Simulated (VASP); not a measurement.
# Si15GeC15 (a cell with a defect) in VASP: further runs, part 3 of 3

VASP 6.6.1. Earlier steps stand in the parts before.

## (4) Single point, LDA

The input, INCAR:

```
SYSTEM = Si15GeC15
ALGO = Normal ; EDIFF = 1E-6
ENCUT = 520 ; GGA = CA
GGA_COMPAT = .FALSE. ; ISIF = 2
ISMEAR = -1 ; LASPH = .TRUE.
LCHARG = .FALSE. ; LREAL = Auto
LWAVE = .FALSE. ; NBANDS = 88
NELM = 120 ; PREC = Accurate
SIGMA = 0.01
```

The input, KPOINTS:

```
Automatic mesh
0
Gamma
  1 1 1
  0.25 0.25 0.25
```

The input, POSCAR:

```
Si15GeC15
1.0
   -4.3797050000      4.3797050000     -4.3797050000
    4.3797050000      4.3797050000      4.3797050000
    4.3797050000     -4.3797050000     -4.3797050000
Si Ge C
15 1 15
Direct
   -0.0030982400      0.0011312300      0.7450761800
   -0.0115309000      0.2527700400      0.4743127100
   -0.0017051800      0.5157215600      0.2519660100
   -0.0013354700      0.7567879500      0.0020239600
    0.2757929100      0.0296916100      0.5305968400
    0.2486085400      0.5044328700     -0.0032604000
    0.2445753000      0.7476544300      0.7486250800
    0.4932930800      0.0019118800      0.2514557500
    0.4948086400      0.2527807200      0.0082843100
    0.4989314000      0.4758725500      0.7537174800
    0.4946477300      0.7487231600      0.4980104100
    0.7353284500     -0.0101436900     -0.0109698100
    0.7544291000      0.2528017300      0.7479809800
    0.7441649300      0.5036725300      0.5023654900
    0.7497219100      0.7579311600      0.2537540800
    0.2163517600      0.2527772200      0.2565461500
    0.0072733100      0.2528053500      0.7388101400
   -0.0080671300      0.5079451500      0.4967368100
    0.0076655000      0.7766889100      0.2619188900
    0.2496510100      0.0004810000      0.7585517700
   -0.0206067200     -0.0104247800     -0.0189316100
    0.2425999200      0.5159482800      0.2442503500
    0.2463022100      0.7534585700     -0.0004928400
    0.5051163900      0.0021618600      0.5040958500
    0.4936819700      0.2527857000      0.2605288600
    0.5019805600      0.5050859500      0.0108668000
    0.4837367200      0.7288433900      0.7380143100
    0.7367620200     -0.0023862000      0.2415725400
    0.7468794300      0.2527903700     -0.0003532200
    0.7557507600      0.5034107900      0.7547264400
    0.7456013700      0.7520795200      0.4988149700
```

Potentials or basis: VASP PAW LDA potentials, release 64 (Si, Ge_d, C).

Started as:

```bash
$ cat potpaw_LDA.64/Si/POTCAR potpaw_LDA.64/Ge_d/POTCAR potpaw_LDA.64/C/POTCAR > POTCAR
$ mpirun -np 1 vasp_std > vasp.out
```

OUTCAR:

```text
SYSTEM = Si15GeC15
   EDIFF = 1E-6
   ENCUT = 520
   GGA = CA
   ISIF = 2
   ISMEAR = -1
   LASPH = .TRUE.
   LREAL = Auto
   NELM = 120
   PREC = Accurate

 ion  position               nearest neighbor table
   1  0.997  0.001  0.745-  21 1.87  20 1.89  31 1.89  17 1.90  15 3.04  13 3.06   5 3.06  14 3.08
                             9 3.09   7 3.10   4 3.11  11 3.11   6 3.12  12 3.13
   2  0.988  0.253  0.474-  28 1.88  18 1.88  17 1.96  16 2.76  12 3.01   3 3.01  15 3.07   7 3.07
                             8 3.07  14 3.07
   3  0.998  0.516  0.252-  22 1.87  18 1.89  19 1.93  29 1.94  16 2.99   2 3.01  15 3.04   4 3.04
                            11 3.08   7 3.08   9 3.12  13 3.12  14 3.13   6 3.13
   4  0.999  0.757  0.002-  21 1.87  30 1.88  23 1.89  19 1.90   3 3.04   8 3.06  12 3.08   7 3.09
                            14 3.10  15 3.10  10 3.10   1 3.11   6 3.11  13 3.12
   5  0.276  0.030  0.531-  20 1.88  24 1.89  19 2.00  10 2.76   9 2.96  13 2.97   1 3.06   8 3.08
                            11 3.11   7 3.11
   6  0.249  0.504  0.997-  22 1.87  26 1.89  23 1.89  17 1.90   7 3.04  13 3.06  10 3.06   8 3.08
                             9 3.09  15 3.10  11 3.11   4 3.11   1 3.12   3 3.13
   7  0.245  0.748  0.749-  20 1.88  18 1.88  23 1.88  27 1.89  12 3.04   6 3.04   2 3.07   3 3.08
                             4 3.09  14 3.10  11 3.10   1 3.10   5 3.11   8 3.11   9 3.13
   8  0.493  0.002  0.251-  25 1.88  28 1.88  24 1.89  23 1.89   9 3.06   4 3.06   2 3.07  13 3.08
[... 337 lines left out ...]
 [bands above 79 left out]

------------------------ aborting loop because EDIFF is reached ----------------------------------------

  FORCE on cell =-STRESS in cart. coord.  units (eV):
  Direction    XX          YY          ZZ          XY          YZ          ZX
  --------------------------------------------------------------------------------------
  -------------------------------------------------------------------------------------
  Total      -18.8550002    -18.8641330     -0.3249050      0.3901504     -0.0405812      0.0258237
  in kB      -89.8964529    -89.9399957     -1.5490749      1.8601504     -0.1934820      0.1231215
  external PRESSURE =     -60.4618412 kB  Pullay stress =       0.0000000 kB

 VOLUME and BASIS-vectors are now :
 -----------------------------------------------------------------------------
  energy-cutoff  :      520.00
  volume of cell :      336.04
      direct lattice vectors                 reciprocal lattice vectors
    -4.379705000  4.379705000 -4.379705000     0.000000000  0.114162940 -0.114162940
     4.379705000  4.379705000  4.379705000     0.114162940  0.114162940  0.000000000
     4.379705000 -4.379705000 -4.379705000     0.114162940  0.000000000 -0.114162940

 POSITION                                       TOTAL-FORCE (eV/Angst)
 -----------------------------------------------------------------------------------
     -1.09797      1.10788     -7.62440        -0.001007     -0.015942     -0.029998
     -1.14480      3.35891     -5.29949         0.102999     -0.097593      0.110189
     -1.00999      5.52741     -3.21707         0.000085      0.015652     -0.017879
     -1.05048      7.67950     -1.06821        -0.002088      0.017348      0.011724
      1.24601     -0.98593     -3.40171        -0.113851     -0.109340     -0.097873
      5.48586     -1.06733     -3.24499         0.023548      0.001168     -0.023968
[... 23 lines left out ...]
      2.20030      2.20928     -4.41065        -0.014507     -0.028758      0.003236
      2.21303      4.37474     -2.15629        -0.007397      0.010689     -0.012162
 -----------------------------------------------------------------------------------
    total drift:                               -0.037741     -0.001564     -0.018126

  FREE ENERGIE OF THE ION-ELECTRON SYSTEM (eV)
  ---------------------------------------------------
  free  energy   TOTEN  =      -248.3516440743 eV

  energy  without entropy=     -248.3516440743  energy(sigma->0) =     -248.35164407
```

OSZICAR:

```text
N       E                     dE             d eps       ncg     rms          rms(c)
DAV:   1     0.687470681883E+03    0.68747E+03   -0.59113E+04   232   0.179E+03
DAV:   2    -0.146503332710E+03   -0.83397E+03   -0.77095E+03   208   0.508E+02
DAV:   3    -0.271474874405E+03   -0.12497E+03   -0.12265E+03   200   0.124E+02
DAV:   4    -0.279259729322E+03   -0.77849E+01   -0.77231E+01   216   0.373E+01
DAV:   5    -0.279586177302E+03   -0.32645E+00   -0.32602E+00   216   0.661E+00    0.346E+01
DAV:   6    -0.249318177187E+03    0.30268E+02   -0.10413E+02   224   0.264E+01    0.156E+01
DAV:   7    -0.248685032712E+03    0.63314E+00   -0.95510E+00   208   0.856E+00    0.684E+00
DAV:   8    -0.248398940339E+03    0.28609E+00   -0.57937E-01   232   0.288E+00    0.248E+00
DAV:   9    -0.248351506443E+03    0.47434E-01   -0.84069E-02   192   0.952E-01    0.336E-01
DAV:  10    -0.248351601264E+03   -0.94821E-04   -0.96797E-03   240   0.386E-01    0.217E-01
DAV:  11    -0.248351626249E+03   -0.24986E-04   -0.10156E-03   200   0.109E-01    0.101E-01
DAV:  12    -0.248351646624E+03   -0.20375E-04   -0.17109E-04   232   0.461E-02    0.320E-02
DAV:  13    -0.248351645308E+03    0.13164E-05   -0.21893E-05   240   0.189E-02    0.953E-03
DAV:  14    -0.248351644060E+03    0.12478E-05   -0.46205E-06   192   0.944E-03    0.521E-03
DAV:  15    -0.248351644074E+03   -0.14337E-07   -0.85289E-07   112   0.319E-03
   1 F= -.24835164E+03 E0= -.24835164E+03  d E =-.272392E-13
```

stdout:

```text
POSCAR found type information on POSCAR SiGeC
 POSCAR found :  3 types and      31 ions
 scaLAPACK will be used
 LDA part: xc-table for (Slater(with rela. corr.)+CA(PZ))
 , standard interpolation
 POSCAR, INCAR and KPOINTS ok, starting setup
 FFT: planning ... GRIDC
 FFT: planning ... GRID_SOFT
 FFT: planning ... GRID
 WAVECAR not read
 entering main loop
```

Wall time 56 s (1 thread of Intel Xeon 8481C, shared host); peak memory 0.33 GiB.

What came out:

```
Free energy            : -248.3516 eV
Pressure               : -6.0 GPa
Largest force          : 0.258 eV/Å
Band gap on the k mesh : 1.13 eV
```

Forces in eV/Å, atoms in the order of the input:
```
Si  -0.001 -0.016 -0.030
Si   0.103 -0.098  0.110
Si   0.000  0.016 -0.018
Si  -0.002  0.017  0.012
Si  -0.114 -0.109 -0.098
Si   0.024  0.001 -0.024
Si   0.014  0.005  0.016
Si  -0.003 -0.008 -0.005
Si   0.018 -0.016  0.016
Si   0.115  0.114 -0.091
Si  -0.007  0.006  0.014
Si  -0.016  0.003 -0.021
Si  -0.009  0.000  0.020
Si  -0.003  0.004 -0.004
Si  -0.006 -0.016  0.016
Ge  -0.135  0.134  0.174
C    0.019 -0.022 -0.009
C   -0.027  0.001 -0.005
C   -0.028 -0.037  0.022
C    0.003  0.021 -0.006
C    0.077  0.038 -0.041
C   -0.036 -0.074 -0.052
C   -0.013  0.004 -0.010
C    0.022  0.004  0.003
C    0.013 -0.006  0.010
C   -0.017 -0.003 -0.006
C    0.035  0.029  0.023
C    0.001  0.027 -0.008
C   -0.004 -0.001  0.000
C   -0.015 -0.029  0.003
C   -0.007  0.011 -0.012
```

Stress tensor (GPa, compression positive):
```
-8.99  0.19  0.01
 0.19 -8.99 -0.02
 0.01 -0.02 -0.15
```

Caveat: the k points lie up to 1.01 Å⁻¹ apart, too coarse for converged energies, forces and pressures.

## (5) Single point, LDA

The input, INCAR:

```
SYSTEM = Si15GeC15
ALGO     = Normal         ! electronic algorithm
EDIFF    = 1E-6           ! SCF threshold, eV
ENCUT    = 520            ! plane-wave cutoff, eV
GGA_COMPAT= .False.      
ISIF     = 2              ! what is computed and relaxed
ISMEAR   = -1             ! smearing method
LASPH    = .True.         ! aspherical terms in the spheres
LCHARG   = .False.        ! write CHGCAR
LREAL    = Auto         
LWAVE    = .False.        ! write WAVECAR
NBANDS   = 88             ! bands
NELM     = 120            ! most SCF steps
PREC     = Accurate       ! precision mode
SIGMA    = 0.01           ! smearing width, eV
```

KPOINTS is that of step 4.

The input, POSCAR:

```
Si15GeC15
1.0
   -4.3797050000      4.3797050000     -4.3797050000
    4.3797050000      4.3797050000      4.3797050000
    4.3797050000     -4.3797050000     -4.3797050000
Si Ge C
15 1 15
Direct
    0.0242070700      0.0277876300      0.7686461500
   -0.0076483300      0.2328735600      0.4774213400
    0.0006888400      0.4911920700      0.2518768800
   -0.0096014600      0.7557256300      0.0239243200
    0.2276759900     -0.0060784500      0.4751563000
    0.2467260600      0.5139446200     -0.0051887100
    0.2498189100      0.7574149600      0.7489948300
    0.4882429100      0.0044326400      0.2520374700
    0.5104145700      0.2503323300     -0.0055226500
    0.4885226800      0.4926479900      0.7435142600
    0.5033197900      0.7622799800      0.5092233800
    0.7525187900     -0.0060073800      0.0243339900
    0.7533994400      0.2531618700      0.7488631800
    0.7585962400      0.5067352600      0.5090344600
    0.7426441200      0.7462957000      0.2595658700
    0.2463657100      0.2497328300      0.1833078200
    0.0040463800      0.2586074700      0.7407469500
    0.0083023300      0.4964818500      0.5024208400
   -0.0184236800      0.7235413100      0.2539192800
    0.2548672500      0.0077990500      0.7400441000
    0.0728518800      0.0748475500      0.2553408900
    0.2568267400      0.5258210700      0.2500832500
    0.2362561800      0.7660539500     -0.0017233600
    0.4925673700      0.0115418300      0.5020928600
    0.5224636700      0.2603107500      0.2496374400
    0.4979121600      0.5016117400      0.0023199400
    0.5035586400      0.7547181800      0.7573588100
    0.7216146800     -0.0136517600      0.2551110600
    0.7626992100      0.2393719700     -0.0017627800
    0.7503945800      0.5064973600      0.7567719700
    0.7594075300      0.7629568200      0.5221358300
```

Potentials or basis: VASP PAW LDA potentials, release 64 (Si, Ge_d, C).

Started as:

```bash
$ cat potpaw_LDA.64/Si/POTCAR potpaw_LDA.64/Ge_d/POTCAR potpaw_LDA.64/C/POTCAR > POTCAR
$ mpirun -np 1 vasp_std > vasp.out
```

OUTCAR:

```text
SYSTEM = Si15GeC15
   EDIFF = 1E-6
   ENCUT = 520
   ISIF = 2
   ISMEAR = -1
   LASPH = .True.
   LREAL = Auto
   NELM = 120
   PREC = Accurate

 ion  position               nearest neighbor table
   1  0.024  0.028  0.769-  17 1.88  20 1.88  31 1.97  16 2.57   6 3.02   9 3.02   7 3.08  13 3.08
                             2 3.09   5 3.10
   2  0.992  0.233  0.477-  28 1.89  18 1.90  17 1.91  21 2.12  12 2.81   5 2.94   3 3.00  15 3.02
                            10 3.08   1 3.09   8 3.13
   3  0.001  0.491  0.252-  19 1.81  18 1.87  22 1.88  29 1.88   2 3.00   9 3.04   4 3.06   7 3.08
                            12 3.08  14 3.09  11 3.12  13 3.12   5 3.12   6 3.12
[... 355 lines left out ...]
  in kB     -105.3805652     38.7166511   -108.0929632    -19.3322389     20.6813574     14.6392105
  external PRESSURE =     -58.2522924 kB  Pullay stress =       0.0000000 kB

 VOLUME and BASIS-vectors are now :
 -----------------------------------------------------------------------------
  energy-cutoff  :      520.00
  volume of cell :      336.04
      direct lattice vectors                 reciprocal lattice vectors
    -4.379705000  4.379705000 -4.379705000     0.000000000  0.114162940 -0.114162940
     4.379705000  4.379705000  4.379705000     0.114162940  0.114162940  0.000000000
     4.379705000 -4.379705000 -4.379705000     0.114162940  0.000000000 -0.114162940

 POSITION                                       TOTAL-FORCE (eV/Angst)
 -----------------------------------------------------------------------------------
      3.38213     -3.13872     -3.35076        -0.052787      0.112410      0.049456
     -1.23533      3.27516     -5.41725         0.006707     -0.086791      0.135633
      3.25141      1.05115      1.04511         0.031286      0.023099      0.020586
     -0.92302      7.54273     -1.13258        -0.060356     -0.077425     -0.116971
      5.43697      3.26919      1.27489        -0.100038     -0.073517     -0.061319
      5.52732     -1.02547     -3.18664         0.014906     -0.020391     -0.028500
[... 23 lines left out ...]
      2.24624      2.19038     -4.38264         0.010221      0.006491     -0.019349
      2.30235      4.38071     -2.27126        -0.024047      0.006728      0.029786
 -----------------------------------------------------------------------------------
    total drift:                               -0.014143     -0.019828      0.025576

  FREE ENERGIE OF THE ION-ELECTRON SYSTEM (eV)
  ---------------------------------------------------
  free  energy   TOTEN  =      -244.6156002871 eV

  energy  without entropy=     -244.6156002871  energy(sigma->0) =     -244.61560029
```

Wall time 88 s (1 thread of Intel Xeon 8481C, shared host); peak memory 0.33 GiB.

Results:

```
Free energy            : -244.6156 eV
Pressure               : -5.8 GPa
Largest force          : 0.191 eV/Å
Band gap on the k mesh : 1.59 eV
```

Forces on the atoms (eV/Å):
```
Si  -0.053  0.112  0.049
Si   0.007 -0.087  0.136
Si   0.031  0.023  0.021
Si  -0.060 -0.077 -0.117
Si  -0.100 -0.074 -0.061
Si   0.015 -0.020 -0.029
Si  -0.005  0.003  0.001
Si  -0.023  0.021 -0.030
Si   0.022 -0.016 -0.012
Si   0.100  0.113 -0.117
Si  -0.001 -0.013  0.015
Si   0.121 -0.060  0.053
Si  -0.004 -0.004  0.004
Si  -0.017 -0.010  0.002
Si  -0.016 -0.017  0.003
Ge   0.064 -0.006 -0.074
C   -0.007 -0.004 -0.034
C   -0.025  0.009  0.013
C    0.013  0.054  0.022
C    0.029 -0.017  0.000
C   -0.018  0.131  0.061
C   -0.118 -0.063 -0.023
C    0.029  0.003 -0.024
C   -0.015  0.016  0.025
C    0.033 -0.066  0.116
C   -0.003  0.016 -0.006
C    0.011 -0.006  0.001
C   -0.032  0.026  0.006
C    0.037  0.000 -0.008
C    0.010  0.006 -0.019
C   -0.024  0.007  0.030
```

Stress tensor (GPa, compression positive):
```
-10.54  -1.93   1.46
 -1.93   3.87   2.07
  1.46   2.07 -10.81
```

Levels at points of the mesh, in eV from the valence-band top:
```csv
k point,band 64,band 65,band 66,band 67,band 68,band 69,band 70,band 71
"(0.25, 0.25, 0.25)",-1.06,-0.96,-0.71,0.00,1.59,1.62,2.08,2.54
```

Caveat: the k points lie up to 1.01 Å⁻¹ apart, too coarse for converged energies, forces and pressures.

## (6) Overview

| level | potentials or basis | cell | gap on the mesh (eV) | pressure (GPa) | largest force (eV/Å) |
| --- | --- | --- | --- | --- | --- |
| PBE | VASP PAW PBE potentials, release 64 (Si, Ge_d, C) | as given, atomic positions A | 1.18 | 0.9 | 0.03 |
| PBE | VASP PAW PBE potentials, release 64 (Si, Ge_d, C) | as given, atomic positions B | 1.17 | 0.9 | 0.02 |
| LDA | VASP PAW LDA potentials, release 64 (Si, Ge_d, C) | as given, atomic positions A | 1.13 | -6.0 | 0.26 |
| LDA | VASP PAW LDA potentials, release 64 (Si, Ge_d, C) | as given, atomic positions C | 1.59 | -5.8 | 0.19 |

Alike in all rows: task single point; no spin polarisation; k mesh 1 × 1 × 1, shifted; cutoff (eV) 520; smearing fermi-dirac 0.01 eV.

Caveats: all runs use coarse meshes.

Total energies depend on the potentials used, so only differences within one code and one set of settings carry meaning.
